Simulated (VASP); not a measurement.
# C (R-3m) in VASP: single point with PBEsol

Aim: the single point of C with PBEsol.

Program: VASP 6.6.1. These are calculated values, not measurements. Logs are shortened: lines on timing, memory, paths and dates and some standing lists are left out, and cuts for length are marked.

## Step 1: The cell of the first run

Symmetry: R-3m, No. 166, trigonal system. Conventional cell: a = 2.287 Å, b = 2.287 Å, c = 31.632 Å, α = 90.00°, β = 90.00°, γ = 120.00°. Within 1.8 Å of C (site symmetry 3m) lie 3 C at 1.32 Å. C (site symmetry 3m) has 3 C at 1.32 Å within 1.8 Å.

## Step 2: Single point, PBEsol

File INCAR:

```
SYSTEM = C
PREC = Accurate
ENCUT = 800
EDIFF = 1E-6
ISMEAR = 0
SIGMA = 0.15
LREAL = .False.
LASPH = .True.
NELM = 120
ALGO = Normal
ISIF = 2
LWAVE = .False.
LCHARG = .False.
GGA = PS
NBANDS = 16
GGA_COMPAT = .False.
KPAR = 8
```

File KPOINTS:

```
regular mesh
0
Gamma
  18 18 18
  0 0 0
```

File POSCAR:

```
C
1.0
    1.1432500000      0.6600556953     10.5439000000
   -1.1432500000      0.6600556953     10.5439000000
    0.0000000000     -1.3201113905     10.5439000000
C
4
Direct
    0.0539073168      0.0539073168      0.0539073168
    0.9460926832      0.9460926832      0.9460926832
    0.2794156176      0.2794156176      0.2794156176
    0.7205843824      0.7205843824      0.7205843824
```

Potentials or basis: VASP PAW PBE potentials, release 64 (C).

Launch:

```bash
> cat potpaw_PBE.64/C/POTCAR > POTCAR
> mpirun -np 8 vasp_std > vasp.out
```

OUTCAR:

```text
SYSTEM = C
   PREC = Accurate
   ENCUT = 800
   EDIFF = 1E-6
   ISMEAR = 0
   LREAL = .False.
   LASPH = .True.
   NELM = 120
   ISIF = 2
   GGA = PS

 ion  position               nearest neighbor table
   1  0.054  0.054  0.054-   4 1.32   4 1.32   4 1.32
   2  0.946  0.946  0.946-   3 1.32   3 1.32   3 1.32
   3  0.279  0.279  0.279-   2 1.32   2 1.32   2 1.32
   4  0.721  0.721  0.721-   1 1.32   1 1.32   1 1.32

  LATTYP: Found a trigonal (rhomboedric) cell.
 ALAT       =    10.6262185792
 COS(alpha) =     0.9768497905

  Lattice vectors:

 A1 = (   1.1432500000,   0.6600556953,  10.5439000000)
 A2 = (  -1.1432500000,   0.6600556953,  10.5439000000)
 A3 = (   0.0000000000,  -1.3201113905,  10.5439000000)

Analysis of symmetry for initial positions (statically):
=====================================================================
 Subroutine PRICEL returns:
 Original cell was already a primitive cell.

 Routine SETGRP: Setting up the symmetry group for a
 trigonal (rhombohedral) supercell.

 Subroutine GETGRP returns: Found 12 space group operations
 (whereof 12 operations were pure point group operations)
 out of a pool of 12 trial point group operations.

The static configuration has the point symmetry D_3d.

Analysis of symmetry for dynamics (positions and initial velocities):
=====================================================================
 Subroutine PRICEL returns:
 Original cell was already a primitive cell.

 Routine SETGRP: Setting up the symmetry group for a
 trigonal (rhombohedral) supercell.

 Subroutine GETGRP returns: Found 12 space group operations
 (whereof 12 operations were pure point group operations)
 out of a pool of 12 trial point group operations.

The dynamic configuration has the point symmetry D_3d.

 Subroutine INISYM returns: Found 12 space group operations
 (whereof 12 operations are pure point group operations),
 and found     1 'primitive' translations

----------------------------------------------------------------------------------------

                                     Primitive cell

  volume of cell :      47.7391

  direct lattice vectors                    reciprocal lattice vectors
     1.143250000  0.660055695 10.543900000     0.437349661  0.252503945  0.031613856
    -1.143250000  0.660055695 10.543900000    -0.437349661  0.252503945  0.031613856
     0.000000000 -1.320111390 10.543900000     0.000000000 -0.505007889  0.031613856

  length of vectors
    10.626218579 10.626218579 10.626218579     0.505996447  0.505996447  0.505996447

  position of ions in fractional coordinates (direct lattice)
     0.053907317  0.053907317  0.053907317
     0.946092683  0.946092683  0.946092683
     0.279415618  0.279415618  0.279415618
     0.720584382  0.720584382  0.720584382

  ion indices of the primitive-cell ions
   primitive index   ion index
                 1           1
                 2           2
                 3           3
                 4           4

----------------------------------------------------------------------------------------

 KPOINTS: regular mesh

Automatic generation of k-mesh.
 Grid dimensions read from file:
 generate k-points for:   18   18   18

 Generating k-lattice:

  Cartesian coordinates                     Fractional coordinates (reciprocal lattice)
     0.024297203  0.014027997  0.001756325     0.055555556 -0.000000000  0.000000000
    -0.024297203  0.014027997  0.001756325    -0.000000000  0.055555556  0.000000000
     0.000000000 -0.028055994  0.001756325     0.000000000  0.000000000  0.055555556

  Length of vectors
     0.028110914  0.028110914  0.028110914

  Shift w.r.t. Gamma in fractional coordinates (k-lattice)
     0.000000000  0.000000000  0.000000000

 Subroutine IBZKPT returns following result:
 ===========================================

 Found    580 irreducible k-points:

 Following reciprocal coordinates:
            Coordinates               Weight
  0.000000  0.000000  0.000000      1.000000
  0.055556  0.000000  0.000000      6.000000
  0.111111  0.000000  0.000000      6.000000
  0.166667  0.000000  0.000000      6.000000
  0.222222  0.000000  0.000000      6.000000
  0.277778  0.000000  0.000000      6.000000
[... 16 lines left out ...]
 -0.277778  0.055556  0.000000     12.000000
 -0.222222  0.055556 -0.000000     12.000000
 [... further k-points ...]
   k-points           NKPTS =    580   k-points in BZ     NKDIM =    580   number of bands    NBANDS=     16
   number of dos      NEDOS =    301   number of ions     NIONS =      4
   total plane-waves  NPLWV = 941192
   dimension x,y,z NGX =    98 NGY =   98 NGZ =   98
   dimension x,y,z NGXF=   196 NGYF=  196 NGZF=  196
   ions per type =               4
   NGX,Y,Z   is equivalent  to a cutoff of  15.33, 15.33, 15.33 a.u.
   NGXF,Y,Z  is equivalent  to a cutoff of  30.66, 30.66, 30.66 a.u.
 SYSTEM =  C
   PREC   = accura    normal or accurate (medium, high low for compatibility)
   ISTART =      0    job   : 0-new  1-cont  2-samecut
   ICHARG =      2    charge: 1-file 2-atom 10-const
   ISPIN  =      1    spin polarized calculation?
   LNONCOLLINEAR =      F non collinear calculations
   LSORBIT =      F    spin-orbit coupling
   LASPH  =      T    aspherical Exc in radial PAW
   ENCUT  =  800.0 eV  58.80 Ry    7.67 a.u.  24.51 24.51 24.51*2*pi/ulx,y,z
   NELM   =    120;   NELMIN=  2; NELMDL= -5     # of ELM steps
   EDIFF  = 0.1E-05   stopping-criterion for ELM
   LREAL  =      F    real-space projection
   EDIFFG = 0.1E-04   stopping-criterion for IOM
   NSW    =      0    number of steps for IOM
   IBRION =     -1    ionic relax: 0-MD 1-quasi-New 2-CG
   NFREE  =      0    steps in history (QN), initial steepest desc. (CG)
   ISIF   =      2    stress and relaxation
   ISYM   =      2    0-nonsym 1-usesym 2-fastsym
   POTIM  = 0.5000    time-step for ionic-motion
   TEBEG  =    0.0;   TEEND  =   0.0 temperature during run
   PSTRESS=    0.0 pullay stress
   NELECT =      16.0000    total number of electrons
   NUPDOWN=      -1.0000    fix difference up-down
   EMIN   =  10.00;   EMAX   =-10.00  energy-range for DOS
   EFERMI =   0.00;   METHOD = LEGACY
   ISMEAR =     0;   SIGMA  =   0.15  broadening in eV -4-tet -1-fermi 0-gaus
   EFERMI_NEDOS =   21; number of points for ismear=-14 and -15
   IALGO  =     38    algorithm
   IMIX   =      4    mixing-type and parameters
     AMIX     =   0.40;   BMIX     =  1.00
     AMIX_MAG =   1.60;   BMIX_MAG =  1.00
  volume/ion in A,a.u.               =      11.93        80.54
  Fermi-wavevector in a.u.,A,eV,Ry     =   1.137165  2.148930 17.594287  1.293144
  Thomas-Fermi vector in A             =   2.273870
   LORBIT       =      0    0 simple, 1 ext, 2 COOP (PROOUT), +10 PAW based schemes
   GGA     = PS    functional components
   LHFCALC =     F    Hartree Fock is set to
   AEXX    =    0.0000 exact exchange contribution
   IVDW    =     0    specifies the selected vdW correction
   LEPSILON=     F    determine dielectric tensor
   LRPA    =     F    only Hartree local field effects (RPA)
 non-spin polarized calculation
 Gauss-broadening in eV      SIGMA  =   0.15
  energy-cutoff  :      800.00
  volume of cell :       47.74
 maximum number of plane-waves:      2478
   NGX = 49   NGY = 49   NGZ = 49

 number of electron      16.0000000 magnetization

 Free energy of the ion-electron system (eV)
  ---------------------------------------------------
  ext. energy  EPLUGINS =         0.00000000
  ---------------------------------------------------
  free energy    TOTEN  =       -36.94865206 eV

  energy without entropy =      -36.94757458  energy(sigma->0) =      -36.94811332

 E-fermi :   2.5233     XC(G=0):  -7.6143

 val. band max:        2.5230839981   @ k =  -0.3333   0.3333   0.0000
 cond. band min:       2.8112250906   @ k =  -0.1667   0.5000   0.1667
 fundamental gap:      0.2881410925
 Fermi energy:         2.5233077988

 k-point     1 :       0.0000    0.0000    0.0000
  band No.  band energies     occupation
      1     -18.8850      2.00000
      2     -18.7632      2.00000
      3      -7.1862      2.00000
      4      -6.3456      2.00000
      5      -0.2981      2.00000
      6      -0.2981      2.00000
[... 8 lines left out ...]
     15      12.4435      0.00000
     16      13.2675      0.00000

 k-point     2 :       0.0556    0.0000    0.0000
  band No.  band energies     occupation
      1     -18.8019      2.00000
      2     -18.6808      2.00000
      3      -7.0805      2.00000
      4      -6.2422      2.00000
      5      -0.6281      2.00000
      6      -0.6207      2.00000
[... 8 lines left out ...]
     15      12.8387      0.00000
     16      13.3675      0.00000

 k-point     3 :       0.1111    0.0000    0.0000
  band No.  band energies     occupation
      1     -18.5528      2.00000
      2     -18.4336      2.00000
      3      -6.7645      2.00000
      4      -5.9329      2.00000
      5      -1.5390      2.00000
      6      -1.5260      2.00000
[... 8 lines left out ...]
     15      13.9307      0.00000
     16      13.9473      0.00000

 k-point     4 :       0.1667    0.0000    0.0000
  band No.  band energies     occupation
      1     -18.1387      2.00000
      2     -18.0229      2.00000
      3      -6.2409      2.00000
      4      -5.4213      2.00000
      5      -2.8564      2.00000
      6      -2.8361      2.00000
[... 8 lines left out ...]
     15      14.1418      0.00000
     16      14.3878      0.00000
[... 324 lines left out ...]
 k-point    22 :      -0.3333    0.0556   -0.0000
  band No.  band energies     occupation
      1     -15.3670      2.00000
      2     -15.2719      2.00000
      3      -8.5193      2.00000
      4      -8.4683      2.00000
      5      -4.2121      2.00000
      6      -4.1943      2.00000
[... 8 lines left out ...]
     15      13.1112      0.00000
     16      17.2123      0.00000

 k-point    23 :      -0.2778    0.0556    0.0000
  band No.  band energies     occupation
      1     -16.3362      2.00000
      2     -16.2341      2.00000
      3      -6.8751      2.00000
      4      -6.8334      2.00000
      5      -3.9997      2.00000
      6      -3.7119      2.00000
[... 8 lines left out ...]
     15      13.0454      0.00000
     16      16.2337      0.00000

 k-point    24 :      -0.2222    0.0556   -0.0000
  band No.  band energies     occupation
      1     -17.1516      2.00000
      2     -17.0434      2.00000
      3      -5.2253      2.00000
      4      -5.1930      2.00000
      5      -5.0030      2.00000
      6      -4.2159      2.00000
[... 8 lines left out ...]
     15      13.0786      0.00000
     16      15.3373      0.00000

 [... further k-points ...]

------------------------ aborting loop because EDIFF is reached ----------------------------------------

  FORCE on cell =-STRESS in cart. coord.  units (eV):
  Direction    XX          YY          ZZ          XY          YZ          ZX
  --------------------------------------------------------------------------------------
  -------------------------------------------------------------------------------------
  Total       23.7980436     23.7980436      0.0132332      0.0000000      0.0000000      0.0000000
  in kB      798.6886563    798.6886564      0.4441205      0.0000000      0.0000000      0.0000000
  external PRESSURE =     532.6071444 kB  Pullay stress =       0.0000000 kB

 VOLUME and BASIS-vectors are now :
 -----------------------------------------------------------------------------
  energy-cutoff  :      800.00
  volume of cell :       47.74
      direct lattice vectors                 reciprocal lattice vectors
     1.143250000  0.660055695 10.543900000     0.437349661  0.252503945  0.031613856
    -1.143250000  0.660055695 10.543900000    -0.437349661  0.252503945  0.031613856
     0.000000000 -1.320111390 10.543900000     0.000000000 -0.505007889  0.031613856

 POSITION                                       TOTAL-FORCE (eV/Angst)
 -----------------------------------------------------------------------------------
      0.00000      0.00000      1.70518         0.000000      0.000000      0.009077
      0.00000      0.00000     29.92652         0.000000     -0.000000     -0.009077
      0.00000      0.00000      8.83839         0.000000     -0.000000     -0.009664
      0.00000      0.00000     22.79331         0.000000      0.000000      0.009664
 -----------------------------------------------------------------------------------
    total drift:                                0.000000     -0.000000     -0.000000

  FREE ENERGIE OF THE ION-ELECTRON SYSTEM (eV)
  ---------------------------------------------------
  free  energy   TOTEN  =       -36.9486520644 eV

  energy  without entropy=      -36.9475745815  energy(sigma->0) =      -36.94811332
```

Run time: 34 min. Hardware: 8 MPI ranks of Intel Xeon 6975P-C (Granite Rapids), shared host; peak memory 2 GiB.

Results:

```
Free energy            : -36.9487 eV
Pressure               : 53.3 GPa
Largest force          : 0.010 eV/Å
Band gap on the k mesh : zero (filled and empty bands touch)
```

Forces on the atoms (eV/Å):
```
C    0.000  0.000  0.009
C    0.000  0.000 -0.009
C    0.000  0.000 -0.010
C    0.000  0.000  0.010
```

Caveat: the stress differs along the axes, from 0 to 80 GPa; this functional lacks dispersion, which binds layers or chains, so the pressure and a relaxed spacing across them are unreliable; the PAW data sets were made with another functional, which shifts forces and pressure a little.

The gap in the log of VASP goes by the Fermi energy; the results here count the filled bands.